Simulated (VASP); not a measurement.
# In15GaP16 (a cell with a defect) in VASP: single point with PBE

Aim: the single point of In15GaP16 (a cell with a defect) with PBE.

Program: VASP 6.6.1. These are calculated values, not measurements. Logs are shortened: lines on timing, memory, paths and dates and some standing lists are left out, and cuts for length are marked.

## Step 1: The cell of the first run

The cell holds a defect, 32 atoms: a = 10.233 Å, b = 10.233 Å, c = 10.233 Å, α = 109.47°, β = 109.47°, γ = 109.47°.

## Step 2: Single point, PBE, collinear spin

INCAR reads:

```
PREC = Accurate
ENCUT = 400
EDIFF = 1E-6
ISMEAR = -1
SIGMA = 0.01
LREAL = Auto
LASPH = T
NELM = 200
ALGO = Normal
ISIF = 2
LWAVE = F
LCHARG = F
ISPIN = 2
MAGMOM = 0 0 0 0 0 0 0 0 0 0 0 0 0 0 0 0 0.05 0.03 0.04 0.05 0.04 0.03 0.04 0.05 0.04 0.04 0.04 0.04 0.05 0.04 0.04 0.05
LORBIT = 11
NUPDOWN = 1.0
GGA = PE
NBANDS = 170
NELECT = 287.0
GGA_COMPAT = F
```

KPOINTS reads:

```
Automatic mesh
0
Gamma
  1 1 1
```

POSCAR reads:

```
In15GaP16
1.0
   -5.9082634705      5.9082634705     -5.9082634705
    5.9082634705      5.9082634705      5.9082634705
    5.9082634705     -5.9082634705     -5.9082634705
In Ga P
15 1 16
Direct
    0.0058644693      0.0040728026      0.0056589025
    0.0030247784      0.2517273361      0.7470534718
    0.0012111030      0.4963800955      0.4976025915
    0.0032921311      0.7552273058      0.2534456485
    0.2516471954      0.0043365336      0.7472694872
    0.2489658901      0.4983250324      0.2521086311
    0.2532832632      0.7508883597      0.0006107430
    0.4980558844      0.0035460856      0.5002977466
    0.4978723349      0.2508396788      0.2522199365
    0.4976823730      0.4978270282     -0.0046374226
    0.4991700885      0.7445234919      0.7459010333
    0.7562315353      0.0023423167      0.2530685006
    0.7506922341      0.2517918664     -0.0008865254
    0.7453202600      0.4969831806      0.7461539388
    0.7501838740      0.7496912896      0.4998749715
    0.2486780205      0.2499332335      0.4987324272
   -0.0005973957      0.0017967028      0.7519177028
    0.0144211316      0.2506130953      0.4996147758
    0.0002515815      0.5025804122      0.2501353110
   -0.0039988331      0.7484202327     -0.0018532843
    0.2497707917      0.0154282610      0.4994332336
    0.2502974843      0.2515587899      0.2648665593
    0.2493858627      0.4996144381      0.0013909930
    0.2476081440      0.7520107193      0.7479036503
    0.5023162565      0.0020953257      0.2508316521
    0.4990864755      0.2508487935      0.0018861374
    0.4839788052      0.4851000083      0.7347680267
    0.4982322700      0.7522394109      0.4983770402
    0.7464638335     -0.0018369858     -0.0021839456
    0.7514761420      0.2503400530      0.7488176372
    0.7514417563      0.5000463870      0.4997134014
    0.7478942583      0.7485169392      0.2472411249
```

Potentials or basis: VASP PAW PBE potentials, release 64 (In_d, Ga_d, P).

The run is started by

```bash
$ cat potpaw_PBE.64/In_d/POTCAR potpaw_PBE.64/Ga_d/POTCAR potpaw_PBE.64/P/POTCAR > POTCAR
$ mpirun -np 1 vasp_gam > vasp.out
```

OUTCAR:

```text
PREC = Accurate
   ENCUT = 400
   EDIFF = 1E-6
   ISMEAR = -1
   LREAL = Auto
   LASPH = T
   NELM = 200
   ISIF = 2
   ISPIN = 2
   LORBIT = 11
   NUPDOWN = 1.0
   GGA = PE
   NELECT = 287.0

 ion  position               nearest neighbor table
   1  0.006  0.004  0.006-  20 2.56  22 2.57  17 2.57  29 2.61
   2  0.003  0.252  0.747-  23 2.55  17 2.56  18 2.57  30 2.58
   3  0.001  0.496  0.498-  19 2.55  24 2.57  18 2.57  31 2.58
   4  0.003  0.755  0.253-  19 2.56  20 2.57  32 2.57  21 2.57
   5  0.252  0.004  0.747-  26 2.55  21 2.57  24 2.57  17 2.59
   6  0.249  0.498  0.252-  19 2.55  28 2.56  23 2.57  22 2.58
[... 24 lines left out ...]
  31  0.751  0.500  0.500-  14 2.55  15 2.56   9 2.56   3 2.58
  32  0.748  0.749  0.247-  12 2.55  10 2.57   4 2.57  15 2.57

  LATTYP: Found a body centered cubic cell.
 ALAT       =    11.8165269410

  Lattice vectors:

 A1 = (  -5.9082634705,   5.9082634705,  -5.9082634705)
 A2 = (   5.9082634705,   5.9082634705,   5.9082634705)
 A3 = (   5.9082634705,  -5.9082634705,  -5.9082634705)

Analysis of symmetry for initial positions (statically):
=====================================================================
 Subroutine PRICEL returns:
 Original cell was already a primitive cell.

 Routine SETGRP: Setting up the symmetry group for a
 body centered cubic supercell.

 Subroutine GETGRP returns: Found  1 space group operations
 (whereof  1 operations were pure point group operations)
 out of a pool of 48 trial point group operations.

The static configuration has the point symmetry C_1 .

Analysis of symmetry for dynamics (positions and initial velocities):
=====================================================================
 Subroutine PRICEL returns:
 Original cell was already a primitive cell.

 Routine SETGRP: Setting up the symmetry group for a
 body centered cubic supercell.

 Subroutine GETGRP returns: Found  1 space group operations
 (whereof  1 operations were pure point group operations)
 out of a pool of 48 trial point group operations.

The dynamic configuration has the point symmetry C_1 .

Analysis of structural, dynamic, and magnetic symmetry:
=====================================================================
 Subroutine PRICEL returns:
 Original cell was already a primitive cell.

 Routine SETGRP: Setting up the symmetry group for a
 body centered cubic supercell.

[... 181 lines left out ...]
  ---------------------------------------------------
  ext. energy  EPLUGINS =         0.00000000
  ---------------------------------------------------
  free energy    TOTEN  =      -136.92812323 eV

  energy without entropy =     -136.92327230  energy(sigma->0) =     -136.92569776

 E-fermi :   4.8537     XC(G=0):  -9.1030

 val. band max:        4.8204524026   @ k =   0.0000   0.0000   0.0000
 cond. band min:       4.8814717770   @ k =   0.0000   0.0000   0.0000
 fundamental gap:      0.0610193744
 Fermi energy:         5.0760610604

 spin component 1

 k-point     1 :       0.0000    0.0000    0.0000
  band No.  band energies     occupation
      1      -9.7886      1.00000
      2      -9.7791      1.00000
      3      -9.7783      1.00000
      4      -9.6950      1.00000
      5      -9.6941      1.00000
      6      -9.5207      1.00000
[... 147 lines left out ...]
    154       7.6423      0.00000
    155       7.6539      0.00000
 Fermi energy:         4.8536631385

 spin component 2

 k-point     1 :       0.0000    0.0000    0.0000
  band No.  band energies     occupation
      1      -9.7820      1.00000
      2      -9.7778      1.00000
      3      -9.7769      1.00000
      4      -9.6947      1.00000
      5      -9.6938      1.00000
      6      -9.5148      1.00000
[... 147 lines left out ...]
    154       7.6652      0.00000
    155       7.6758      0.00000
 [bands above 155 left out]

------------------------ aborting loop because EDIFF is reached ----------------------------------------

  FORCE on cell =-STRESS in cart. coord.  units (eV):
  Direction    XX          YY          ZZ          XY          YZ          ZX
  --------------------------------------------------------------------------------------
  -------------------------------------------------------------------------------------
  Total       -6.6512253     -6.5795276     -6.3840604      1.8739499      1.6403130     -1.5640815
  in kB      -12.9173280    -12.7780842    -12.3984678      3.6393934      3.1856478     -3.0375987
  external PRESSURE =     -12.6979600 kB  Pullay stress =       0.0000000 kB

 VOLUME and BASIS-vectors are now :
 -----------------------------------------------------------------------------
  energy-cutoff  :      400.00
  volume of cell :      824.97
      direct lattice vectors                 reciprocal lattice vectors
    -5.908263470  5.908263470 -5.908263470     0.000000000  0.084627235 -0.084627235
     5.908263470  5.908263470  5.908263470     0.084627235  0.084627235  0.000000000
     5.908263470 -5.908263470 -5.908263470     0.084627235  0.000000000 -0.084627235

 POSITION                                       TOTAL-FORCE (eV/Angst)
 -----------------------------------------------------------------------------------
      0.02285      0.02528     -0.04402         0.030390     -0.152801      0.105892
      5.88319     -2.90865     -2.94439        -0.050905     -0.024855     -0.102120
      5.86556     -0.00007     -0.01438         0.065412      0.099419     -0.095428
      5.94005      2.98411      2.94521        -0.061189      0.072700      0.067532
      2.95389     -2.90265     -5.87624         0.030966     -0.086198     -0.004415
      2.96280      2.92567     -0.01624        -0.072104      0.092416     -0.086573
[... 24 lines left out ...]
      1.46713      4.44168     -4.43775         0.002984     -0.047767      0.063544
      1.46444      7.38043     -1.45709         0.047159     -0.091345     -0.023341
 -----------------------------------------------------------------------------------
    total drift:                                0.001779     -0.000884     -0.001305

  FREE ENERGIE OF THE ION-ELECTRON SYSTEM (eV)
  ---------------------------------------------------
  free  energy   TOTEN  =      -136.9281232271 eV

  energy  without entropy=     -136.9232722963  energy(sigma->0) =     -136.92569776

 total charge

# of ion       s       p       d       tot
------------------------------------------
    1        0.811   0.721   9.894  11.426
    2        0.811   0.730   9.896  11.437
    3        0.811   0.730   9.896  11.437
    4        0.811   0.728   9.896  11.434
    5        0.811   0.724   9.895  11.430
    6        0.811   0.731   9.896  11.438
[... 24 lines left out ...]
   31        1.014   1.496   0.000   2.510
   32        1.014   1.493   0.000   2.508
--------------------------------------------------
tot         29.220  35.524 158.437 223.181

 magnetization (x)

# of ion       s       p       d       tot
------------------------------------------
    1       -0.002   0.002   0.004   0.004
    2       -0.002   0.001   0.004   0.003
    3       -0.002   0.001   0.004   0.003
    4       -0.002   0.002   0.004   0.004
    5       -0.002   0.002   0.004   0.004
    6       -0.002   0.002   0.004   0.004
[... 24 lines left out ...]
   31        0.001   0.027   0.000   0.028
   32        0.001   0.031   0.000   0.033
--------------------------------------------------
tot         -0.011   0.505   0.062   0.556
```

Run time: 14 min. Hardware: 1 thread of Oxide Virtual Turin-like, shared host; peak memory 0.91 GiB.

What came out:

| Property | Result |
| --- | --- |
| Free energy | -136.9281 eV |
| Largest force | 0.188 eV/Å |
| Net moment | 1.00 μB per cell |
| Site moments | In +0.00; Ga +0.00; P +0.04, +0.02, +0.03 (each value once) μB |
| Valence electrons inside the program's atomic spheres | In 11.43, 11.44, 11.42 (each value once); Ga 11.61; P 2.50, 2.51 (each value once) |

Forces on the atoms (eV/Å):
```
In   0.030 -0.153  0.106
In  -0.051 -0.025 -0.102
In   0.065  0.099 -0.095
In  -0.061  0.073  0.068
In   0.031 -0.086 -0.004
In  -0.072  0.092 -0.087
In   0.065 -0.050  0.140
In  -0.078  0.076 -0.015
In  -0.033  0.049 -0.080
In  -0.050  0.038 -0.015
In   0.124 -0.049  0.093
In  -0.047  0.040  0.087
In  -0.062 -0.074 -0.073
In   0.048  0.020 -0.036
In   0.005  0.077  0.010
Ga  -0.045  0.102 -0.121
P   -0.028  0.023  0.002
P    0.038 -0.065  0.072
P    0.053 -0.067  0.104
P   -0.068  0.072 -0.094
P    0.034 -0.056  0.033
P    0.035 -0.017  0.065
P    0.060 -0.027  0.025
P   -0.070  0.034 -0.071
P   -0.003 -0.033 -0.019
P    0.000  0.012  0.020
P    0.004 -0.009 -0.015
P    0.005 -0.027 -0.022
P   -0.026  0.092 -0.056
P    0.046 -0.023  0.042
P    0.003 -0.048  0.064
P    0.047 -0.091 -0.023
```

Caveat: the k points lie up to 0.75 Å⁻¹ apart; the cell carries a net charge on a neutralising background, which shifts energy and pressure; the cell is charged against a uniform background, so pressure and absolute levels hang on convention; spin-orbit coupling is left out, which moves the levels of the heavy elements; the total moment is fixed, so each spin has its own Fermi level and the state may be an excited one.
